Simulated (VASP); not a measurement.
# Cr (Im-3m) in VASP: a series of runs

Cr is run at these levels: PBE; tasks: single point.

Program: VASP 6.6.1. These are calculated values, not measurements. Logs are shortened: lines on timing, memory, paths and dates and some standing lists are left out, and cuts for length are marked.

## (1) The cell of the first run

It takes space group Im-3m (No. 229, cubic). The conventional cell has a = 2.334 Å, b = 2.334 Å, c = 2.334 Å, α = 90.00°, β = 90.00°, γ = 90.00°. Cr (site symmetry m-3m) has 14 Cr at 2.02 to 2.33 Å within 2.7 Å.

## (2) Single point, PBE (volume scaled by 0.55)

The input, INCAR:

```
SYSTEM = Cr
  PREC = Accurate
  ENCUT = 520
  EDIFF = 1E-6
  ISMEAR = -1
  SIGMA = 0.08
  LREAL = .FALSE.
  LASPH = .TRUE.
  NELM = 80
  ALGO = Normal
  ISIF = 2
  LWAVE = .FALSE.
  LCHARG = .FALSE.
  GGA = PE
  NBANDS = 12
```

The input, KPOINTS:

```
Automatic mesh
0
G
  21 21 21
  0 0 0
```

The input, POSCAR:

```
Cr
1.0
   -1.1669137208      1.1669137208      1.1669137208
    1.1669137208     -1.1669137208      1.1669137208
    1.1669137208      1.1669137208     -1.1669137208
Cr
1
Direct
    0.0000000000      0.0000000000      0.0000000000
```

Potentials or basis: VASP PAW PBE potentials, release 64 (Cr_pv).

Launch:

```console
$ cat potpaw_PBE.64/Cr_pv/POTCAR > POTCAR
$ mpirun -np 1 vasp_std > vasp.out
```

OUTCAR:

```text
SYSTEM = Cr
   PREC = Accurate
   ENCUT = 520
   EDIFF = 1E-6
   ISMEAR = -1
   LREAL = .FALSE.
   LASPH = .TRUE.
   NELM = 80
   ISIF = 2
   GGA = PE

 ion  position               nearest neighbor table
   1  0.000  0.000  0.000-

  LATTYP: Found a body centered cubic cell.
 ALAT       =     2.3338274416

  Lattice vectors:

 A1 = (  -1.1669137208,   1.1669137208,   1.1669137208)
 A2 = (   1.1669137208,  -1.1669137208,   1.1669137208)
 A3 = (   1.1669137208,   1.1669137208,  -1.1669137208)

Analysis of symmetry for initial positions (statically):
=====================================================================
 Subroutine PRICEL returns:
 Original cell was already a primitive cell.

 Routine SETGRP: Setting up the symmetry group for a
 body centered cubic supercell.

 Subroutine GETGRP returns: Found 48 space group operations
 (whereof 48 operations were pure point group operations)
 out of a pool of 48 trial point group operations.

The static configuration has the point symmetry O_h .

Analysis of symmetry for dynamics (positions and initial velocities):
=====================================================================
 Subroutine PRICEL returns:
 Original cell was already a primitive cell.

 Routine SETGRP: Setting up the symmetry group for a
 body centered cubic supercell.

 Subroutine GETGRP returns: Found 48 space group operations
 (whereof 48 operations were pure point group operations)
 out of a pool of 48 trial point group operations.

The dynamic configuration has the point symmetry O_h .

 Subroutine INISYM returns: Found 48 space group operations
 (whereof 48 operations are pure point group operations),
 and found     1 'primitive' translations

----------------------------------------------------------------------------------------

                                     Primitive cell

  volume of cell :       6.3559

  direct lattice vectors                    reciprocal lattice vectors
    -1.166913721  1.166913721  1.166913721     0.000000000  0.428480693  0.428480693
     1.166913721 -1.166913721  1.166913721     0.428480693  0.000000000  0.428480693
     1.166913721  1.166913721 -1.166913721     0.428480693  0.428480693  0.000000000

  length of vectors
     2.021153852  2.021153852  2.021153852     0.605963208  0.605963208  0.605963208

[... 77 lines left out ...]
   NELM   =     80;   NELMIN=  2; NELMDL= -5     # of ELM steps
   EDIFF  = 0.1E-05   stopping-criterion for ELM
   LREAL  =      F    real-space projection
   EDIFFG = 0.1E-04   stopping-criterion for IOM
   NSW    =      0    number of steps for IOM
   IBRION =     -1    ionic relax: 0-MD 1-quasi-New 2-CG
   NFREE  =      0    steps in history (QN), initial steepest desc. (CG)
   ISIF   =      2    stress and relaxation
   ISYM   =      2    0-nonsym 1-usesym 2-fastsym
   POTIM  = 0.5000    time-step for ionic-motion
   TEBEG  =    0.0;   TEEND  =   0.0 temperature during run
   PSTRESS=    0.0 pullay stress
   NELECT =      12.0000    total number of electrons
   NUPDOWN=      -1.0000    fix difference up-down
   EMIN   =  10.00;   EMAX   =-10.00  energy-range for DOS
   EFERMI =   0.00;   METHOD = LEGACY
   ISMEAR =    -1;   SIGMA  =   0.08  broadening in eV -4-tet -1-fermi 0-gaus
   EFERMI_NEDOS =   21; number of points for ismear=-14 and -15
   IALGO  =     38    algorithm
   IMIX   =      4    mixing-type and parameters
     AMIX     =   0.40;   BMIX     =  1.00
     AMIX_MAG =   1.60;   BMIX_MAG =  1.00
  volume/ion in A,a.u.               =       6.36        42.89
  Fermi-wavevector in a.u.,A,eV,Ry     =   2.023376  3.823625 55.702914  4.094049
  Thomas-Fermi vector in A             =   3.033138
   LORBIT       =      0    0 simple, 1 ext, 2 COOP (PROOUT), +10 PAW based schemes
   GGA     = PE    functional components
   LHFCALC =     F    Hartree Fock is set to
   AEXX    =    0.0000 exact exchange contribution
   IVDW    =     0    specifies the selected vdW correction
   LEPSILON=     F    determine dielectric tensor
   LRPA    =     F    only Hartree local field effects (RPA)
 non-spin polarized calculation
  energy-cutoff  :      520.00
  volume of cell :        6.36
 maximum number of plane-waves:       179
   NGX =  7   NGY =  7   NGZ =  7

 number of electron      12.0000003 magnetization

 Free energy of the ion-electron system (eV)
  ---------------------------------------------------
  ext. energy  EPLUGINS =         0.00000000
  ---------------------------------------------------
  free energy    TOTEN  =        -4.39692568 eV

  energy without entropy =       -4.38541822  energy(sigma->0) =       -4.39117195

 E-fermi :  22.3682     XC(G=0): -17.5226

 val. band max:       22.3539577324   @ k =  -0.3333   0.3810   0.1905
 cond. band min:      22.3766621277   @ k =   0.3810   0.1429   0.0952
 fundamental gap:      0.0227043952
 Fermi energy:        22.3681968353

 k-point     1 :       0.0000    0.0000    0.0000
  band No.  band energies     occupation
      1     -19.2513      2.00000
      2     -19.2513      2.00000
      3     -19.2513      2.00000
      4      13.7222      2.00000
      5      19.8724      2.00000
      6      19.8724      2.00000
      7      19.8724      2.00000
      8      24.1594      0.00000
      9      24.1594      0.00000
     10      29.8060      0.00000
     11      48.6754      0.00000
     12      48.6754      0.00000
[... 331 lines left out ...]
 k-point    24 :       0.1905    0.0952   -0.0000
  band No.  band energies     occupation
      1     -21.8889      2.00000
      2     -19.9839      2.00000
      3     -19.4488      2.00000
      4      16.2378      2.00000
      5      18.1293      2.00000
      6      19.6055      2.00000
      7      23.0482      0.00041
      8      24.2275      0.00000
      9      24.8857      0.00000
     10      29.7967      0.00000
     11      48.1126      0.00000
     12      48.7127      0.00000

 [... further k-points ...]
[... 5 lines left out ...]
  --------------------------------------------------------------------------------------
  -------------------------------------------------------------------------------------
  Total       20.8931568     20.8931568     20.8931568      0.0000000      0.0000000      0.0000000
  in kB     5266.6980040   5266.6980040   5266.6980040      0.0000000      0.0000000      0.0000000
  external PRESSURE =    5266.6980040 kB  Pullay stress =       0.0000000 kB

 VOLUME and BASIS-vectors are now :
 -----------------------------------------------------------------------------
  energy-cutoff  :      520.00
  volume of cell :        6.36
      direct lattice vectors                 reciprocal lattice vectors
    -1.166913721  1.166913721  1.166913721     0.000000000  0.428480693  0.428480693
     1.166913721 -1.166913721  1.166913721     0.428480693  0.000000000  0.428480693
     1.166913721  1.166913721 -1.166913721     0.428480693  0.428480693  0.000000000

 POSITION                                       TOTAL-FORCE (eV/Angst)
 -----------------------------------------------------------------------------------
      0.00000      0.00000      0.00000        -0.000000      0.000000     -0.000000
 -----------------------------------------------------------------------------------
    total drift:                                0.000000      0.000000     -0.000000

  FREE ENERGIE OF THE ION-ELECTRON SYSTEM (eV)
  ---------------------------------------------------
  free  energy   TOTEN  =        -4.3969256804 eV

  energy  without entropy=       -4.3854182213  energy(sigma->0) =       -4.39117195
```

OSZICAR:

```text
N       E                     dE             d eps       ncg     rms          rms(c)
DAV:   1     0.709569446240E+02    0.70957E+02   -0.67094E+03  7088   0.132E+03
DAV:   2    -0.408474755787E+01   -0.75042E+02   -0.71737E+02  7096   0.297E+02
DAV:   3    -0.483423891186E+01   -0.74949E+00   -0.74595E+00  7208   0.342E+01
DAV:   4    -0.483612726390E+01   -0.18884E-02   -0.18883E-02  7220   0.171E+00
DAV:   5    -0.483613643470E+01   -0.91708E-05   -0.91724E-05  7160   0.110E-01    0.324E+01
DAV:   6    -0.448284350412E+01    0.35329E+00   -0.32231E-01  7016   0.117E+01    0.148E+01
DAV:   7    -0.440387582097E+01    0.78968E-01   -0.54861E-02  7172   0.468E+00    0.265E+00
DAV:   8    -0.439713806804E+01    0.67378E-02   -0.14025E-02  6876   0.217E+00    0.183E-01
DAV:   9    -0.439693440415E+01    0.20366E-03   -0.20858E-04  7112   0.261E-01    0.283E-02
DAV:  10    -0.439692154273E+01    0.12861E-04   -0.40484E-06  7260   0.281E-02    0.528E-03
DAV:  11    -0.439692566117E+01   -0.41184E-05   -0.95195E-08  3728   0.419E-03    0.188E-03
DAV:  12    -0.439692568038E+01   -0.19201E-07   -0.87840E-09  3468   0.117E-03
   1 F= -.43969257E+01 E0= -.43911720E+01  d E =-.115075E-01
```

stdout:

```text
POSCAR found type information on POSCAR Cr
 POSCAR found :  1 types and       1 ions
 scaLAPACK will be used
 LDA part: xc-table for (Slater+PW92), standard interpolation
 POSCAR, INCAR and KPOINTS ok, starting setup
 FFT: planning ... GRIDC
 FFT: planning ... GRID_SOFT
 FFT: planning ... GRID
 WAVECAR not read
 entering main loop
```

It took 12 s on 1 thread of Intel Xeon Platinum 8259CL at 2.50GHz (Skylake/Cascade Lake), shared host; peak memory 0.13 GiB.

Results:

| Quantity | Value |
| --- | --- |
| Free energy | -4.3969 eV |
| Pressure | 526.7 GPa |
| Band gap on the k mesh | zero (band 6 reaches 27.33 eV, above the bottom of band 7 at 19.87 eV) |

Levels at points of the mesh, in eV from the Fermi level:
```tsv
k point	band 2	band 3	band 4	band 5	band 6	band 7	band 8	band 9	band 10	band 11
(0.00, 0.00, 0.00)	-41.62	-41.62	-8.65	-2.50	-2.50	-2.50	1.79	1.79	7.44	26.31
```

Caveat: the run has no spin polarisation.

## (3) Single point, PBE (volume scaled by 0.65)

The input, INCAR:

```
PREC = Accurate
ENCUT = 520
EDIFF = 1E-7
ISMEAR = -1
SIGMA = 0.08
LREAL = F
LASPH = T
NELM = 60
ALGO = Normal
ISIF = 2
LWAVE = F
LCHARG = F
GGA = PE
NBANDS = 12
```

The input, KPOINTS:

```
regular mesh
0
Gamma
  21 21 21
```

The input, POSCAR:

```
Cr
1.0
   -1.2337361836      1.2337361836      1.2337361836
    1.2337361836     -1.2337361836      1.2337361836
    1.2337361836      1.2337361836     -1.2337361836
Cr
1
Direct
    0.0000000000      0.0000000000      0.0000000000
```

Potentials or basis: VASP PAW PBE potentials, release 64 (Cr_pv).

Launch:

```console
$ cat potpaw_PBE.64/Cr_pv/POTCAR > POTCAR
$ mpirun -np 1 vasp_std > vasp.out
```

Run time: 13 s. Hardware: 1 thread of Intel Xeon Platinum 8259CL at 2.50GHz (Skylake/Cascade Lake), shared host; peak memory 0.13 GiB.

The run converged. Its results:

| Property | Result |
| --- | --- |
| Free energy | -7.1661 eV |
| Pressure | 270.3 GPa |
| Band gap on the k mesh | zero (band 6 reaches 22.67 eV, above the bottom of band 7 at 16.71 eV) |

Levels at points of the mesh, in eV from the Fermi level:
```tsv
k point	band 4	band 5	band 6	band 7	band 8	band 9
(0.00, 0.00, 0.00)	-8.90	-1.86	-1.86	-1.86	1.66	1.66
```

Caveat: the run has no spin polarisation.

## (4) Single point, PBE (volume scaled by 0.75)

The input, INCAR:

```
SYSTEM = Cr
ALGO = Normal
EDIFF = 1E-6
ENCUT = 520
GGA = PE
ISIF = 2
ISMEAR = -1
LASPH = .True.
LCHARG = .True.
LELF = .True.
LREAL = .False.
LVHAR = .True.
LWAVE = .False.
NBANDS = 12
NELM = 60
PREC = Accurate
SIGMA = 0.08
```

The input, KPOINTS:

```
k-points
0
Gamma
  21 21 21
  0 0 0
```

The input, POSCAR:

```
Cr
1.0
   -1.2940119024      1.2940119024      1.2940119024
    1.2940119024     -1.2940119024      1.2940119024
    1.2940119024      1.2940119024     -1.2940119024
Cr
1
Direct
    0.0000000000      0.0000000000      0.0000000000
```

Launch:

```console
$ cat potpaw_PBE.64/Cr_pv/POTCAR > POTCAR
$ mpirun -np 1 vasp_std > vasp.out
```

It took 26 s on 1 thread of Intel Xeon Platinum 8259CL at 2.50GHz (Skylake/Cascade Lake), shared host; peak memory 0.14 GiB.

Results (log left out):

| Property | Result |
| --- | --- |
| Free energy | -8.5804 eV |
| Pressure | 134.7 GPa |
| Band gap on the k mesh | zero (band 6 reaches 19.17 eV, above the bottom of band 7 at 14.26 eV) |

Levels at points of the mesh, in eV from the Fermi level:
```csv
k point,band 3,band 4,band 5,band 6,band 7,band 8,band 9,band 10
"(0.00, 0.00, 0.00)",-42.29,-8.74,-1.46,-1.46,-1.46,1.50,1.50,7.28
```

Caveat: the run has no spin polarisation.

## (5) Single point, PBE (volume scaled by 0.75, level accurate)

The input, INCAR:

```
PREC = Accurate
ENCUT = 520
EDIFF = 1E-6
ISMEAR = -1
SIGMA = 0.08
LREAL = F
LASPH = T
NELM = 80
ALGO = Normal
ISIF = 2
LWAVE = F
LCHARG = F
GGA = PE
NBANDS = 12
```

The input, KPOINTS:

```
regular mesh
0
Gamma
  21 21 21
```

POSCAR is that of step 4.

Launch:

```console
$ cat potpaw_PBE.64/Cr_pv/POTCAR > POTCAR
$ mpirun -np 1 vasp_std > vasp.out
```

Run time: 25 s. Hardware: 1 thread of Intel Xeon Platinum 8259CL at 2.50GHz (Skylake/Cascade Lake), shared host; peak memory 0.14 GiB.

The run converged. Its results:

* Free energy: -8.5804 eV
* Pressure: 134.7 GPa
* Band gap on the k mesh: zero (band 6 reaches 19.17 eV, above the bottom of band 7 at 14.26 eV)

Levels at points of the mesh, in eV from the Fermi level:
| k point | band 2 | band 3 | band 4 | band 5 | band 6 | band 7 | band 8 | band 9 | band 10 | band 11 |
| --- | --- | --- | --- | --- | --- | --- | --- | --- | --- | --- |
| (0.00, 0.00, 0.00) | -42.29 | -42.29 | -8.74 | -1.46 | -1.46 | -1.46 | 1.50 | 1.50 | 7.28 | 24.40 |

Caveat: the run has no spin polarisation.

## (6) Single point, PBE (volume scaled by 0.85)

The input, INCAR:

```
  PREC = Accurate
  ENCUT = 520
  EDIFF = 1E-7
  ISMEAR = -1
  SIGMA = 0.08
  LREAL = False
  LASPH = True
  NELM = 60
  ALGO = Normal
  ISIF = 2
  LWAVE = False
  LCHARG = False
  GGA = PE
  NBANDS = 12
```

The input, KPOINTS:

```
Automatic mesh
0
Gamma
  21 21 21
```

The input, POSCAR:

```
Cr
1.0
   -1.3491414698      1.3491414698      1.3491414698
    1.3491414698     -1.3491414698      1.3491414698
    1.3491414698      1.3491414698     -1.3491414698
Cr
1
Direct
    0.0000000000      0.0000000000      0.0000000000
```

Potentials or basis: VASP PAW PBE potentials, release 64 (Cr_pv).

Launch:

```console
$ cat potpaw_PBE.64/Cr_pv/POTCAR > POTCAR
$ mpirun -np 1 vasp_std > vasp.out
```

Wall time 25 s (1 thread of Intel Xeon Platinum 8259CL at 2.50GHz (Skylake/Cascade Lake), shared host); peak memory 0.14 GiB.

It converged, with:

| Item | Value |
| --- | --- |
| Free energy | -9.2513 eV |
| Pressure | 58.3 GPa |
| Band gap on the k mesh | zero (band 6 reaches 16.45 eV, above the bottom of band 7 at 12.32 eV) |

Levels at points of the mesh, in eV from the Fermi level:
| k point | band 2 | band 3 | band 4 | band 5 | band 6 | band 7 | band 8 | band 9 | band 10 | band 11 |
| --- | --- | --- | --- | --- | --- | --- | --- | --- | --- | --- |
| (0.00, 0.00, 0.00) | -42.51 | -42.51 | -8.43 | -1.19 | -1.19 | -1.19 | 1.33 | 1.33 | 7.19 | 23.50 |

Caveat: the run has no spin polarisation. Spin polarisation is off, so any magnetic state and its effect on volume and gap are missing.

## (7) Overview

| cell | gap on the mesh (eV) | pressure (GPa) |
| --- | --- | --- |
| a = 2.021 Å, angles 109.5°, 1 atom | none | 526.7 |
| a = 2.137 Å, angles 109.5°, 1 atom | none | 270.3 |
| a = 2.241 Å, angles 109.5°, 1 atom | none | 134.7 |
| a = 2.337 Å, angles 109.5°, 1 atom | none | 58.3 |

Alike in all rows: task single point; level PBE; potentials or basis VASP PAW PBE potentials, release 64 (Cr_pv); no spin polarisation; k mesh 21 × 21 × 21; cutoff (eV) 520; smearing fermi-dirac 0.08 eV.

Caveats: the run has no spin polarisation.

Total energies depend on the potentials used, so only differences within one code and one set of settings carry meaning.
